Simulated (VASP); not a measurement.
# SnTeSe in VASP: notebook

SnTeSe is run at these levels: PBE; tasks: single point.

All numbers are computed with VASP 6.6.1; they aren't measurements. Logs are shortened: lines on timing, memory, paths and dates and some standing lists are left out, and cuts for length are marked.

## 1. The cell of the first run

The cell holds a slab with vacuum, 3 atoms: a = 3.860 Å, b = 3.860 Å, c = 31.841 Å, α = 90.00°, β = 90.00°, γ = 120.00°.

## 2. Single point, PBE

INCAR

```
SYSTEM = SnTeSe
  ALGO = Normal
  DIPOL = 0.5 0.5 0.283
  EDIFF = 1E-6
  ENCUT = 400
  GGA = PE
  GGA_COMPAT = .False.
  IDIPOL = 3
  ISIF = 2
  ISMEAR = -1
  LASPH = .True.
  LCHARG = .False.
  LDIPOL = .True.
  LREAL = .False.
  LWAVE = .False.
  NBANDS = 20
  NELM = 120
  NELMDL = -8
  PREC = Accurate
  SIGMA = 0.001
```

KPOINTS

```
k-points
0
Gamma
  6 6 1
  0 0 0
```

POSCAR

```
SnTeSe
1.0
    3.8601256034      0.0000000000      0.0000000000
   -1.9300628017      3.3429668344      0.0000000000
    0.0000000000      0.0000000000     31.8412825252
Sn Se Te
1 1 1
Direct
    0.3333333333      0.6666666667      0.2866978994
    0.6666666667      0.3333333333      0.3384561653
    0.6666666667      0.3333333333      0.2228017292
```

Potentials or basis: VASP PAW PBE potentials, release 64 (Sn_d, Se, Te).

Started as:

```sh
cat potpaw_PBE.64/Sn_d/POTCAR potpaw_PBE.64/Se/POTCAR potpaw_PBE.64/Te/POTCAR > POTCAR
mpirun -np 1 vasp_std > vasp.out
```

OUTCAR:

```text
SYSTEM = SnTeSe
   EDIFF = 1E-6
   ENCUT = 400
   GGA = PE
   ISIF = 2
   ISMEAR = -1
   LASPH = .True.
   LREAL = .False.
   NELM = 120
   NELMDL = -8
   PREC = Accurate

 ion  position               nearest neighbor table
   1  0.333  0.667  0.287-   2 2.77   2 2.77   2 2.77   3 3.02   3 3.02   3 3.02
   2  0.667  0.333  0.338-   1 2.77   1 2.77   1 2.77
   3  0.667  0.333  0.223-   1 3.02   1 3.02   1 3.02

  LATTYP: Found a hexagonal cell.
 ALAT       =     3.8601256034
 C/A-ratio  =     8.2487685108

  Lattice vectors:

 A1 = (   3.8601256034,   0.0000000000,   0.0000000000)
 A2 = (  -1.9300628017,   3.3429668344,   0.0000000000)
 A3 = (   0.0000000000,   0.0000000000,  31.8412825252)

Analysis of symmetry for initial positions (statically):
=====================================================================
 Subroutine PRICEL returns:
 Original cell was already a primitive cell.

 Routine SETGRP: Setting up the symmetry group for a
 hexagonal supercell.

 Subroutine GETGRP returns: Found  6 space group operations
 (whereof  6 operations were pure point group operations)
 out of a pool of 24 trial point group operations.

The static configuration has the point symmetry C_3v.

Analysis of symmetry for dynamics (positions and initial velocities):
=====================================================================
 Subroutine PRICEL returns:
 Original cell was already a primitive cell.

 Routine SETGRP: Setting up the symmetry group for a
 hexagonal supercell.

 Subroutine GETGRP returns: Found  6 space group operations
 (whereof  6 operations were pure point group operations)
 out of a pool of 24 trial point group operations.

The dynamic configuration has the point symmetry C_3v.

 Subroutine INISYM returns: Found  6 space group operations
 (whereof  6 operations are pure point group operations),
 and found     1 'primitive' translations

----------------------------------------------------------------------------------------

                                     Primitive cell

  volume of cell :     410.8886

  direct lattice vectors                    reciprocal lattice vectors
     3.860125603  0.000000000  0.000000000     0.259058928  0.149567742  0.000000000
    -1.930062802  3.342966834  0.000000000     0.000000000  0.299135483  0.000000000
     0.000000000  0.000000000 31.841282525     0.000000000  0.000000000  0.031405770

  length of vectors
     3.860125603  3.860125603 31.841282525     0.299135483  0.299135483  0.031405770

  position of ions in fractional coordinates (direct lattice)
     0.333333333  0.666666667  0.286697899
     0.666666667  0.333333333  0.338456165
     0.666666667  0.333333333  0.222801729

  ion indices of the primitive-cell ions
   primitive index   ion index
                 1           1
                 2           2
                 3           3

----------------------------------------------------------------------------------------

 KPOINTS: k-points

Automatic generation of k-mesh.
 Grid dimensions read from file:
 generate k-points for:    6    6    1

 Generating k-lattice:

  Cartesian coordinates                     Fractional coordinates (reciprocal lattice)
     0.043176488  0.024927957  0.000000000     0.166666667  0.000000000  0.000000000
     0.000000000  0.049855914  0.000000000     0.000000000  0.166666667  0.000000000
     0.000000000  0.000000000  0.031405770     0.000000000  0.000000000  1.000000000

  Length of vectors
     0.049855914  0.049855914  0.031405770

  Shift w.r.t. Gamma in fractional coordinates (k-lattice)
     0.000000000  0.000000000  0.000000000

 Subroutine IBZKPT returns following result:
 ===========================================

 Found      7 irreducible k-points:

 Following reciprocal coordinates:
            Coordinates               Weight
  0.000000  0.000000  0.000000      1.000000
  0.166667  0.000000  0.000000      6.000000
  0.333333 -0.000000  0.000000      6.000000
  0.500000  0.000000  0.000000      3.000000
  0.166667  0.166667  0.000000      6.000000
  0.333333  0.166667  0.000000     12.000000
  0.333333  0.333333  0.000000      2.000000
   k-points           NKPTS =      7   k-points in BZ     NKDIM =      7   number of bands    NBANDS=     20
   number of dos      NEDOS =    301   number of ions     NIONS =      3
   total plane-waves  NPLWV = 164640
   dimension x,y,z NGX =    28 NGY =   28 NGZ =  210
   dimension x,y,z NGXF=    56 NGYF=   56 NGZF=  420
   ions per type =               1   1   1
   NGX,Y,Z   is equivalent  to a cutoff of  12.06, 12.06, 10.96 a.u.
   NGXF,Y,Z  is equivalent  to a cutoff of  24.12, 24.12, 21.93 a.u.
 SYSTEM =  SnTeSe
   PREC   = accura    normal or accurate (medium, high low for compatibility)
   ISTART =      0    job   : 0-new  1-cont  2-samecut
   ICHARG =      2    charge: 1-file 2-atom 10-const
   ISPIN  =      1    spin polarized calculation?
   LNONCOLLINEAR =      F non collinear calculations
   LSORBIT =      F    spin-orbit coupling
   LASPH  =      T    aspherical Exc in radial PAW
   ENCUT  =  400.0 eV  29.40 Ry    5.42 a.u.   6.29  6.29 51.93*2*pi/ulx,y,z
   NELM   =    120;   NELMIN=  2; NELMDL= -8     # of ELM steps
   EDIFF  = 0.1E-05   stopping-criterion for ELM
   LREAL  =      F    real-space projection
   EDIFFG = 0.1E-04   stopping-criterion for IOM
   NSW    =      0    number of steps for IOM
   IBRION =     -1    ionic relax: 0-MD 1-quasi-New 2-CG
   NFREE  =      0    steps in history (QN), initial steepest desc. (CG)
   ISIF   =      2    stress and relaxation
   ISYM   =      2    0-nonsym 1-usesym 2-fastsym
   POTIM  = 0.5000    time-step for ionic-motion
   TEBEG  =    0.0;   TEEND  =   0.0 temperature during run
   PSTRESS=    0.0 pullay stress
   NELECT =      26.0000    total number of electrons
   NUPDOWN=      -1.0000    fix difference up-down
   EMIN   =  10.00;   EMAX   =-10.00  energy-range for DOS
   EFERMI =   0.00;   METHOD = LEGACY
   ISMEAR =    -1;   SIGMA  =   0.00  broadening in eV -4-tet -1-fermi 0-gaus
   EFERMI_NEDOS =   21; number of points for ismear=-14 and -15
   IALGO  =     38    algorithm
   IMIX   =      4    mixing-type and parameters
     AMIX     =   0.40;   BMIX     =  1.00
     AMIX_MAG =   1.60;   BMIX_MAG =  1.00
  volume/ion in A,a.u.               =     136.96       924.27
  Fermi-wavevector in a.u.,A,eV,Ry     =   0.652366  1.232793  5.790385  0.425581
  Thomas-Fermi vector in A             =   1.722263
   LORBIT       =      0    0 simple, 1 ext, 2 COOP (PROOUT), +10 PAW based schemes
   GGA     = PE    functional components
   LHFCALC =     F    Hartree Fock is set to
   AEXX    =    0.0000 exact exchange contribution
   IVDW    =     0    specifies the selected vdW correction
   LEPSILON=     F    determine dielectric tensor
   LRPA    =     F    only Hartree local field effects (RPA)
 non-spin polarized calculation
  energy-cutoff  :      400.00
  volume of cell :      410.89
 maximum number of plane-waves:      7519
 NGX is ok and might be reduce to    28
   NGX = 13   NGY = 13   NGZ =103

 dipolmoment           0.000000      0.000000     -0.042562 electrons x Angstroem

 number of electron      25.9999990 magnetization

 dipolmoment           0.000000      0.000000      0.028026 electrons x Angstroem

 Free energy of the ion-electron system (eV)
  ---------------------------------------------------
  ext. energy  EPLUGINS =         0.00000000
  ---------------------------------------------------
  free energy    TOTEN  =       -10.33892400 eV

  energy without entropy =      -10.33877365  energy(sigma->0) =      -10.33884882

 E-fermi :  -2.8263     XC(G=0):  -2.4543

 val. band max:       -2.8278860497   @ k =   0.3333  -0.0000   0.0000
 cond. band min:      -2.8151585570   @ k =   0.3333   0.1667   0.0000
 fundamental gap:      0.0127274927
 Fermi energy:        -2.8262768536

 k-point     1 :       0.0000    0.0000    0.0000
  band No.  band energies     occupation
      1     -24.7066      2.00000
      2     -24.7066      2.00000
      3     -24.6450      2.00000
      4     -24.6439      2.00000
      5     -24.6439      2.00000
      6     -16.5616      2.00000
      7     -14.7518      2.00000
      8      -9.6259      2.00000
      9      -5.1231      2.00000
     10      -3.9686      2.00000
     11      -3.9686      2.00000
     12      -2.6195      0.00000
     13      -2.4489      0.00000
     14      -2.4489      0.00000
     15       0.4772      0.00000
     16       0.6670      0.00000
     17       0.6670      0.00000
     18       1.5626      0.00000
     19       1.9436      0.00000
     20       2.1316      0.00000

 k-point     2 :       0.1667    0.0000    0.0000
  band No.  band energies     occupation
      1     -24.7095      2.00000
      2     -24.6961      2.00000
      3     -24.6529      2.00000
      4     -24.6455      2.00000
      5     -24.6389      2.00000
      6     -16.3295      2.00000
      7     -14.5034      2.00000
      8      -9.5817      2.00000
      9      -5.6054      2.00000
     10      -4.9835      2.00000
     11      -4.3756      2.00000
     12      -4.0181      2.00000
     13      -2.8135      0.00001
     14      -1.9048      0.00000
     15      -0.0655      0.00000
     16       1.1276      0.00000
     17       1.2806      0.00000
     18       1.9204      0.00000
     19       2.2525      0.00000
     20       2.4957      0.00000

 k-point     3 :       0.3333   -0.0000    0.0000
  band No.  band energies     occupation
      1     -24.7168      2.00000
      2     -24.6751      2.00000
      3     -24.6701      2.00000
      4     -24.6487      2.00000
      5     -24.6260      2.00000
      6     -15.7749      2.00000
      7     -13.8757      2.00000
      8      -9.9206      2.00000
      9      -6.8389      2.00000
     10      -6.3969      2.00000
     11      -5.0271      2.00000
     12      -4.0986      2.00000
     13      -3.3401      2.00000
     14      -2.8279      1.66660
     15      -0.6617      0.00000
     16       0.9352      0.00000
     17       1.3629      0.00000
     18       2.3255      0.00000
     19       3.0330      0.00000
     20       3.5419      0.00000

 k-point     4 :       0.5000    0.0000    0.0000
  band No.  band energies     occupation
      1     -24.7209      2.00000
      2     -24.6784      2.00000
      3     -24.6647      2.00000
      4     -24.6502      2.00000
      5     -24.6193      2.00000
      6     -15.4288      2.00000
      7     -13.4235      2.00000
      8     -10.4953      2.00000
      9      -7.2443      2.00000
     10      -6.8934      2.00000
     11      -5.2999      2.00000
     12      -3.7790      2.00000
     13      -3.5546      2.00000
     14      -3.4638      2.00000
     15      -1.0590      0.00000
     16       0.4341      0.00000
     17       1.3011      0.00000
     18       2.7694      0.00000
     19       3.4022      0.00000
     20       4.4779      0.00000

 k-point     5 :       0.1667    0.1667    0.0000
  band No.  band energies     occupation
      1     -24.7105      2.00000
      2     -24.6848      2.00000
      3     -24.6644      2.00000
      4     -24.6493      2.00000
      5     -24.6293      2.00000
      6     -15.9300      2.00000
      7     -14.0593      2.00000
      8      -9.7105      2.00000
      9      -6.4509      2.00000
     10      -5.7815      2.00000
     11      -5.5198      2.00000
     12      -4.2495      2.00000
     13      -3.7180      2.00000
     14      -1.9549      0.00000
     15       0.1588      0.00000
     16       0.5022      0.00000
     17       1.8546      0.00000
     18       2.4489      0.00000
     19       2.8791      0.00000
     20       3.2218      0.00000

 k-point     6 :       0.3333    0.1667    0.0000
  band No.  band energies     occupation
      1     -24.7112      2.00000
      2     -24.6757      2.00000
      3     -24.6723      2.00000
      4     -24.6538      2.00000
      5     -24.6206      2.00000
      6     -15.4418      2.00000
      7     -13.4508      2.00000
      8     -10.2748      2.00000
      9      -6.8889      2.00000
     10      -6.8797      2.00000
     11      -6.1900      2.00000
     12      -4.5864      2.00000
     13      -3.7009      2.00000
     14      -2.8152      0.00003
     15      -0.5541      0.00000
     16       1.0809      0.00000
     17       1.5647      0.00000
     18       3.2426      0.00000
     19       3.6397      0.00000
     20       4.4091      0.00000

 k-point     7 :       0.3333    0.3333    0.0000
  band No.  band energies     occupation
      1     -24.6991      2.00000
      2     -24.6811      2.00000
      3     -24.6725      2.00000
      4     -24.6599      2.00000
      5     -24.6195      2.00000
      6     -15.2632      2.00000
      7     -13.1972      2.00000
      8     -10.3775      2.00000
      9      -7.4242      2.00000
     10      -6.7962      2.00000
     11      -6.3457      2.00000
     12      -5.5563      2.00000
     13      -3.4910      2.00000
     14      -2.8136      0.00001
     15      -1.1628      0.00000
     16       1.8140      0.00000
     17       2.2774      0.00000
     18       4.1029      0.00000
     19       4.7253      0.00000
     20       4.9093      0.00000

------------------------ aborting loop because EDIFF is reached ----------------------------------------

 vacuum level on the upper side and lower side of the slab       (xc-potential included)        -0.111        -0.541

  FORCE on cell =-STRESS in cart. coord.  units (eV):
  Direction    XX          YY          ZZ          XY          YZ          ZX
  --------------------------------------------------------------------------------------
  -------------------------------------------------------------------------------------
  Total        0.7702814      0.7702814      1.5103270      0.0000000      0.0000000      0.0000000
  in kB        3.0035574      3.0035574      5.8892163      0.0000000      0.0000000      0.0000000
  external PRESSURE =       3.9654437 kB  Pullay stress =       0.0000000 kB

 VOLUME and BASIS-vectors are now :
 -----------------------------------------------------------------------------
  energy-cutoff  :      400.00
  volume of cell :      410.89
      direct lattice vectors                 reciprocal lattice vectors
     3.860125603  0.000000000  0.000000000     0.259058928  0.149567742  0.000000000
    -1.930062802  3.342966834  0.000000000     0.000000000  0.299135483  0.000000000
     0.000000000  0.000000000 31.841282525     0.000000000  0.000000000  0.031405770

 POSITION                                       TOTAL-FORCE (eV/Angst)
 -----------------------------------------------------------------------------------
     -0.00000      2.22864      9.12883        -0.000000      0.000000      0.299752
      1.93006      1.11432     10.77688         0.000000     -0.000000      0.195911
      1.93006      1.11432      7.09429         0.000000     -0.000000     -0.495663
 -----------------------------------------------------------------------------------
    total drift:                                0.000000     -0.000000      0.001249

  FREE ENERGIE OF THE ION-ELECTRON SYSTEM (eV)
  ---------------------------------------------------
  free  energy   TOTEN  =       -10.3389239958 eV

  energy  without entropy=      -10.3387736529  energy(sigma->0) =      -10.33884882

 vacuum level on the upper side and lower side of the slab         2.208         1.779
```

Wall time 67 s (1 thread of Intel Xeon 8481C, shared host); peak memory 0.42 GiB.

What came out:

```
Free energy            : -10.3389 eV
Largest force          : 0.496 eV/Å
Band gap on the k mesh : zero (bands 13 and 14 overlap by 1.01 eV)
```

Forces on the atoms (eV/Å):
```
Sn   0.000  0.000  0.300
Se   0.000  0.000  0.196
Te   0.000  0.000 -0.496
```

Caveat: spin-orbit coupling is left out, which moves the levels of the heavy elements.

## 3. Single point, PBE

INCAR

```
  PREC = Accurate
  ENCUT = 400
  EDIFF = 1E-6
  ISMEAR = 0
  SIGMA = 0.5
  LREAL = F
  LASPH = T
  NELM = 120
  ALGO = Normal
  ISIF = 2
  LWAVE = F
  LCHARG = F
  LDIPOL = T
  IDIPOL = 3
  DIPOL = 0.5 0.5 0.283
  GGA = PE
  NBANDS = 20
  GGA_COMPAT = F
  NELMDL = -8
```

KPOINTS

```
regular mesh
0
Gamma
  6 6 1
```

POSCAR is that of step 2.

Potentials or basis: VASP PAW PBE potentials, release 64 (Sn_d, Se, Te).

Started as:

```sh
cat potpaw_PBE.64/Sn_d/POTCAR potpaw_PBE.64/Se/POTCAR potpaw_PBE.64/Te/POTCAR > POTCAR
mpirun -np 1 vasp_std > vasp.out
```

It took 1.9 min on 1 thread of Intel Xeon 8481C, shared host; peak memory 0.43 GiB.

Results (log left out):

```
Free energy            : -10.5056 eV
Largest force          : 0.587 eV/Å
Band gap on the k mesh : zero (bands 13 and 14 overlap by 1.03 eV)
```

Forces on the atoms (eV/Å):
```
Sn   0.000  0.000  0.249
Se   0.000  0.000  0.338
Te   0.000  0.000 -0.587
```

Levels at points of the mesh, in eV from the Fermi level:
| k point | band 11 | band 12 | band 13 | band 14 | band 15 | band 16 |
| --- | --- | --- | --- | --- | --- | --- |
| (0.00, 0.00, 0.00) | -0.96 | 0.38 | 0.59 | 0.59 | 3.50 | 3.68 |
| (0.50, 0.00, 0.00) | -2.29 | -0.77 | -0.52 | -0.44 | 1.95 | 3.46 |

Caveat: so wide a smearing shifts energies and pressures; spin-orbit coupling is left out, which moves the levels of the heavy elements.

The gap in the log of VASP goes by the Fermi energy; the results here count the filled bands.